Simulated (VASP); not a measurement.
# GaN (Cm) in VASP: single point with r2SCAN

Aim: the single point of GaN with r2SCAN.

Everything below comes from runs of VASP 6.6.1. Logs are shortened: lines on timing, memory, paths and dates and some standing lists are left out, and cuts for length are marked.

### Step 1. The cell of the first run

Symmetry: Cm, No. 8, monoclinic system. The conventional cell has a = 5.509 Å, b = 3.180 Å, c = 15.588 Å, α = 90.00°, β = 91.69°, γ = 90.00°. Within 2.6 Å of Ga (site symmetry m) lie 4 N at 1.95 Å. Within 2.6 Å of Ga (site symmetry m) lie 4 N at 1.95 Å. Within 2.6 Å of Ga (site symmetry m) lie 4 N at 1.95 Å. Ga (site symmetry m) has 4 N at 1.95 Å within 2.6 Å. Within 2.6 Å of Ga (site symmetry m) lie 4 N at 1.95 Å. Within 2.6 Å of Ga (site symmetry m) lie 4 N at 1.95 to 2.00 Å. Within 2.6 Å of N (site symmetry m) lie 4 Ga at 1.95 Å. Within 2.6 Å of N (site symmetry m) lie 4 Ga at 1.95 Å.

### Step 2. Single point, r2SCAN

POSCAR

```
GaN
1.0
    2.2489367689     -2.2489367689      0.0000000000
    2.2489367689      0.0000000000     -2.2489367689
    9.3704199413      8.8084106428      8.8084106428
Ga N
6 6
Direct
    0.9670298600     -0.0329701400      0.3958000000
    0.3142465267      0.3142465267      0.2291333333
    0.6198131933      0.6198131933      0.5624666667
    0.9253798600      0.9253798600      0.8958000000
    0.2725965267      0.2725965267      0.7291333333
    0.6614631933      0.6614631933      0.0624666667
    0.6302256933      0.6302256933      0.4374666667
    0.9774423600      0.9774423600      0.2708000000
    0.2830090267      0.2830090267      0.6041333333
    0.5885756933      0.5885756933      0.9374666667
   -0.0642076400     -0.0642076400      0.7708000000
    0.3246590267      0.3246590267      0.1041333333
```

INCAR.step1

```
SYSTEM = GaN
PREC = Accurate
ENCUT = 520
ISMEAR = 0
SIGMA = 0.05
LREAL = .FALSE.
LASPH = .TRUE.
NELM = 100
NBANDS = 66
GGA = PE
ALGO = Normal
EDIFF = 1E-4
LWAVE = .TRUE.
LCHARG = .FALSE.
```

INCAR.step2

```
SYSTEM = GaN
PREC = Accurate
ENCUT = 520
EDIFF = 1E-6
ISMEAR = 0
SIGMA = 0.05
LREAL = .FALSE.
LASPH = .TRUE.
NELM = 100
ALGO = Normal
ISIF = 2
LWAVE = .FALSE.
LCHARG = .FALSE.
METAGGA = R2SCAN
LMIXTAU = .TRUE.
NBANDS = 66
ISTART = 1
```

KPOINTS

```
regular mesh
0
G
  10 10 2
  0 0 0
```

Potentials or basis: VASP PAW PBE potentials, release 64 (Ga_d, N).

Run with:

```console
cat potpaw_PBE.64/Ga_d/POTCAR potpaw_PBE.64/N/POTCAR > POTCAR
cp INCAR.step1 INCAR
mpirun -np 1 vasp_std > vasp.out
cp INCAR.step2 INCAR
mpirun -np 1 vasp_std > vasp.out
```

OUTCAR:

```text
SYSTEM = GaN
   PREC = Accurate
   ENCUT = 520
   EDIFF = 1E-6
   ISMEAR = 0
   LREAL = .FALSE.
   LASPH = .TRUE.
   NELM = 100
   ISIF = 2
   METAGGA = R2SCAN
   ISTART = 1

 ion  position               nearest neighbor table
   1  0.967  0.967  0.396-   8 1.95   7 1.95   7 1.95   7 1.95
   2  0.314  0.314  0.229-  12 1.95   8 1.95   8 1.95   8 1.95
   3  0.620  0.620  0.562-   9 1.95   9 1.95   9 1.95   7 1.95
   4  0.925  0.925  0.896-  11 1.95  10 1.95  10 1.95  10 1.95
   5  0.273  0.273  0.729-   9 1.95  11 1.95  11 1.95  11 1.95
   6  0.661  0.661  0.062-  12 1.95  12 1.95  12 1.95  10 2.00
   7  0.630  0.630  0.437-   3 1.95   1 1.95   1 1.95   1 1.95
   8  0.977  0.977  0.271-   1 1.95   2 1.95   2 1.95   2 1.95
   9  0.283  0.283  0.604-   3 1.95   3 1.95   3 1.95   5 1.95
  10  0.589  0.589  0.937-   4 1.95   4 1.95   4 1.95   6 2.00
  11  0.936  0.936  0.771-   4 1.95   5 1.95   5 1.95   5 1.95
  12  0.325  0.325  0.104-   6 1.95   6 1.95   6 1.95   2 1.95

  LATTYP: Found a base centered monoclinic cell.
 ALAT       =     5.5087475476
 B/A-ratio  =     0.5773502692
 C/A-ratio  =     2.8296534929
 COS(beta)  =    -0.0294382334

  Lattice vectors:

 A1 = (  -2.2489367689,   2.2489367689,   0.0000000000)
 A2 = (  -2.2489367689,   0.0000000000,   2.2489367689)
 A3 = (   9.3704199413,   8.8084106428,   8.8084106428)

Analysis of symmetry for initial positions (statically):
=====================================================================
 Subroutine PRICEL returns:
 Original cell was already a primitive cell.

 Routine SETGRP: Setting up the symmetry group for a
 base centered monoclinic supercell.

 Subroutine GETGRP returns: Found  2 space group operations
 (whereof  2 operations were pure point group operations)
 out of a pool of  4 trial point group operations.

The static configuration has the point symmetry C_1h.

Analysis of symmetry for dynamics (positions and initial velocities):
=====================================================================
 Subroutine PRICEL returns:
 Original cell was already a primitive cell.

 Routine SETGRP: Setting up the symmetry group for a
 base centered monoclinic supercell.
[... 124 lines left out ...]
   NELM   =    100;   NELMIN=  2; NELMDL=  0     # of ELM steps
   EDIFF  = 0.1E-05   stopping-criterion for ELM
   LREAL  =      F    real-space projection
   EDIFFG = 0.1E-04   stopping-criterion for IOM
   NSW    =      0    number of steps for IOM
   IBRION =     -1    ionic relax: 0-MD 1-quasi-New 2-CG
   NFREE  =      0    steps in history (QN), initial steepest desc. (CG)
   ISIF   =      2    stress and relaxation
   ISYM   =      2    0-nonsym 1-usesym 2-fastsym
   POTIM  = 0.5000    time-step for ionic-motion
   TEBEG  =    0.0;   TEEND  =   0.0 temperature during run
   PSTRESS=    0.0 pullay stress
   NELECT =     108.0000    total number of electrons
   NUPDOWN=      -1.0000    fix difference up-down
   EMIN   =  10.00;   EMAX   =-10.00  energy-range for DOS
   EFERMI =   0.00;   METHOD = LEGACY
   ISMEAR =     0;   SIGMA  =   0.05  broadening in eV -4-tet -1-fermi 0-gaus
   EFERMI_NEDOS =   21; number of points for ismear=-14 and -15
   IALGO  =     38    algorithm
   IMIX   =      4    mixing-type and parameters
     AMIX     =   0.40;   BMIX     =  1.00
     AMIX_MAG =   1.60;   BMIX_MAG =  1.00
  volume/ion in A,a.u.               =      11.37        76.76
  Fermi-wavevector in a.u.,A,eV,Ry     =   1.514183  2.861391 31.194768  2.292751
  Thomas-Fermi vector in A             =   2.623875
   LORBIT       =      0    0 simple, 1 ext, 2 COOP (PROOUT), +10 PAW based schemes
   METAGGA = R2SCAN    functional components
   LHFCALC =     F    Hartree Fock is set to
   AEXX    =    0.0000 exact exchange contribution
   IVDW    =     0    specifies the selected vdW correction
   LEPSILON=     F    determine dielectric tensor
   LRPA    =     F    only Hartree local field effects (RPA)
 non-spin polarized calculation
 Gauss-broadening in eV      SIGMA  =   0.05
  energy-cutoff  :      520.00
  volume of cell :      136.49
 maximum number of plane-waves:      3701
   NGX = 11   NGY = 11   NGZ = 57

 number of electron     107.9999973 magnetization

 Free energy of the ion-electron system (eV)
  ---------------------------------------------------
  ext. energy  EPLUGINS =         0.00000000
  ---------------------------------------------------
  free energy    TOTEN  =      -131.16260900 eV

  energy without entropy =     -131.16260900  energy(sigma->0) =     -131.16260900

 E-fermi :   5.4727     XC(G=0): -12.6744

 val. band max:        5.2133389753   @ k =   0.0000   0.0000   0.0000
 cond. band min:       7.2013126522   @ k =   0.0000   0.0000   0.0000
 fundamental gap:      1.9879736769
 Fermi energy:         5.4727062595

 k-point     1 :       0.0000    0.0000    0.0000
  band No.  band energies     occupation
      1     -11.6997      2.00000
      2     -11.4208      2.00000
      3     -11.3774      2.00000
      4     -10.9028      2.00000
      5     -10.8548      2.00000
      6     -10.6687      2.00000
[... 1645 lines left out ...]
     65      13.9987      0.00000
     66      14.2392      0.00000

 [... further k-points ...]
[... 5 lines left out ...]
  --------------------------------------------------------------------------------------
  -------------------------------------------------------------------------------------
  Total       -1.4091734      1.7643567      1.7643567     -0.6479792      1.5935993     -0.6479992
  in kB      -16.5410101     20.7101859     20.7101859     -7.6060407     18.7058193     -7.6062756
  external PRESSURE =       8.2931206 kB  Pullay stress =       0.0000000 kB

 VOLUME and BASIS-vectors are now :
 -----------------------------------------------------------------------------
  energy-cutoff  :      520.00
  volume of cell :      136.49
      direct lattice vectors                 reciprocal lattice vectors
     2.248936769 -2.248936769  0.000000000     0.145131544 -0.299523020  0.145131544
     2.248936769  0.000000000 -2.248936769     0.145131544  0.145131544 -0.299523020
     9.370419941  8.808410643  8.808410643     0.037054547  0.037054547  0.037054547

 POSITION                                       TOTAL-FORCE (eV/Angst)
 -----------------------------------------------------------------------------------
      8.05839      1.31158      1.31158         0.008187      0.013332      0.013332
      3.56052      1.31158      1.31158        -0.014865      0.043210      0.043210
      8.05839      3.56052      3.56052         0.009790      0.007909      0.007909
     12.55626      5.80945      5.80945         0.035787     -0.125452     -0.125452
      8.05839      5.80945      5.80945         0.002196      0.020274      0.020274
      3.56052     -0.93736     -0.93736        -0.704567      0.107179      0.107179
      6.93392      2.43605      2.43605        -0.013400     -0.012481     -0.012481
      6.93392      0.18711      0.18711        -0.029154     -0.000628     -0.000628
      6.93392      4.68499      4.68499        -0.009832     -0.014639     -0.014639
     11.43180      6.93392      6.93392         0.847633     -0.141897     -0.141897
     11.43180      4.68499      4.68499         0.030648     -0.044711     -0.044711
      2.43605      0.18711      0.18711        -0.162423      0.147905      0.147905
 -----------------------------------------------------------------------------------
    total drift:                               -0.071709     -0.083571     -0.083571

  FREE ENERGIE OF THE ION-ELECTRON SYSTEM (eV)
  ---------------------------------------------------
  free  energy   TOTEN  =      -131.1626089954 eV

  energy  without entropy=     -131.1626089954  energy(sigma->0) =     -131.16260900
```

OUTCAR.step1:

```text
SYSTEM = GaN
   PREC = Accurate
   ENCUT = 520
   ISMEAR = 0
   LREAL = .FALSE.
   LASPH = .TRUE.
   NELM = 100
[... 1918 lines left out ...]
     11.43180      6.93392      6.93392         0.772652     -0.117822     -0.117822
     11.43180      4.68499      4.68499         0.026527     -0.048878     -0.048878
      2.43605      0.18711      0.18711        -0.156397      0.132216      0.132216
 -----------------------------------------------------------------------------------
    total drift:                                0.000877     -0.000534     -0.000534

  FREE ENERGIE OF THE ION-ELECTRON SYSTEM (eV)
  ---------------------------------------------------
  free  energy   TOTEN  =       -72.6288460029 eV

  energy  without entropy=      -72.6288460029  energy(sigma->0) =      -72.62884600
```

OSZICAR.step1:

```text
N       E                     dE             d eps       ncg     rms          rms(c)
DAV:   1     0.141103268978E+04    0.14110E+04   -0.46331E+04  9068   0.307E+03
DAV:   2     0.250530470267E+03   -0.11605E+04   -0.11013E+04  8208   0.824E+02
DAV:   3    -0.531604478091E+02   -0.30369E+03   -0.28975E+03  9938   0.261E+02
DAV:   4    -0.828515281370E+02   -0.29691E+02   -0.29214E+02  9788   0.847E+01
DAV:   5    -0.846529549203E+02   -0.18014E+01   -0.17948E+01 11544   0.216E+01    0.189E+01
DAV:   6    -0.721001713679E+02    0.12553E+02   -0.41258E+01 14620   0.580E+01    0.508E+00
DAV:   7    -0.726960539895E+02   -0.59588E+00   -0.75191E+00  9572   0.124E+01    0.477E+00
DAV:   8    -0.726393321721E+02    0.56722E-01   -0.47146E-01 12228   0.817E+00    0.180E+00
DAV:   9    -0.726275491332E+02    0.11783E-01   -0.12322E-01 11350   0.426E+00    0.565E-01
DAV:  10    -0.726284809665E+02   -0.93183E-03   -0.23087E-02 10656   0.160E+00    0.293E-01
DAV:  11    -0.726286101134E+02   -0.12915E-03   -0.49780E-03 12240   0.127E+00    0.514E-02
DAV:  12    -0.726288080648E+02   -0.19795E-03   -0.17291E-03 10072   0.509E-01    0.778E-02
DAV:  13    -0.726288460029E+02   -0.37938E-04   -0.50967E-04  8040   0.171E-01
   1 F= -.72628846E+02 E0= -.72628846E+02  d E =-.877519E-14
```

It took 72 min on 1 thread of AMD EPYC 7R13 (Zen 3), shared host; peak memory 0.48 GiB.

What came out:

* Free energy: -131.1626 eV
* Pressure: 0.8 GPa
* Largest force: 0.871 eV/Å
* Band gap on the k mesh: 1.99 eV, direct

Forces in eV/Å, atoms in the order of the input:
```
Ga   0.008  0.013  0.013
Ga  -0.015  0.043  0.043
Ga   0.010  0.008  0.008
Ga   0.036 -0.125 -0.125
Ga   0.002  0.020  0.020
Ga  -0.705  0.107  0.107
N   -0.013 -0.012 -0.012
N   -0.029 -0.001 -0.001
N   -0.010 -0.015 -0.015
N    0.848 -0.142 -0.142
N    0.031 -0.045 -0.045
N   -0.162  0.148  0.148
```

Caveat: the PAW data sets were made with another functional, which shifts forces and pressure a little. r2SCAN opens gaps a little over a GGA but as a rule still falls short of measured ones.
